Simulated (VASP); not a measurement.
InPd: relaxation of cell and atoms with PBE

Crystal: InPd.

```
CELL_PARAMETERS angstrom
3.30495 0.00000 0.00000
0.00000 3.30495 0.00000
0.00000 0.00000 3.30495
ATOMIC_POSITIONS crystal
In 0.50000 0.50000 0.50000
Pd 0.00000 0.00000 0.00000
```

```json
{
  "Program": "VASP 6.6.1",
  "Task": "relaxation of cell and atoms",
  "Functional": "PBE",
  "Potentials or basis": "VASP PAW PBE potentials, release 64 (In_d, Pd)",
  "Cutoff": "500 eV",
  "k mesh": "12 × 12 × 12",
  "Occupations": "gaussian, width 0.1 eV",
  "Spin": "no spin polarisation",
  "Dipole correction": "no",
  "Further INCAR settings": "ALGO = Normal; EDIFF = 1e-07; IBRION = 2; EDIFFG = -0.01; NSW = 80; ISIF = 3"
}
```

| Item | Value |
| --- | --- |
| Relaxed volume | 18.08 Å³/atom |
| Relaxed cell | a = 3.307 Å, b = 3.307 Å, c = 3.307 Å, α = 90.00°, β = 90.00°, γ = 90.00° |
| Space group after relaxing (to 0.1 Å) | Pm-3m (No. 221) |
| Energy gained by relaxing | 0.0 meV/atom |
| Ionic steps | 2 |
| Pressure after relaxing | -0.1 GPa |
| Band gap on the k mesh | zero (an odd number of electrons rules out a gap without spin polarisation) |

Final structure:
```xyz
2
Lattice="3.3069 0.0000 0.0000 0.0000 3.3069 0.0000 0.0000 0.0000 3.3069" Properties=species:S:1:pos:R:3 pbc="T T T"
In    1.6534    1.6534    1.6534
Pd    0.0000    0.0000    0.0000
```

Levels at points of the mesh, in eV from the Fermi level:
```csv
k point,band 8,band 9,band 10,band 11,band 12,band 13,band 14,band 15
"(0.00, 0.00, 0.00)",-3.67,-2.21,-2.21,-2.21,4.16,4.16,4.16,9.02
"(0.50, 0.00, 0.00)",-3.64,-3.14,-3.14,-2.27,-1.10,9.28,9.28,9.77
"(0.50, 0.50, 0.00)",-2.60,-2.60,-2.21,-2.21,-1.66,1.29,2.36,9.24
"(0.50, 0.50, 0.50)",-4.68,-1.62,-1.62,-0.22,3.74,3.74,3.74,4.26
```

Run time: 19 s on 1 thread of Intel(R) Xeon(R) 6975P-C (Granite Rapids), with other jobs on the host, peak memory 0.17 GiB.

Caveat: spin-orbit coupling is left out, which moves the levels of the heavy elements.
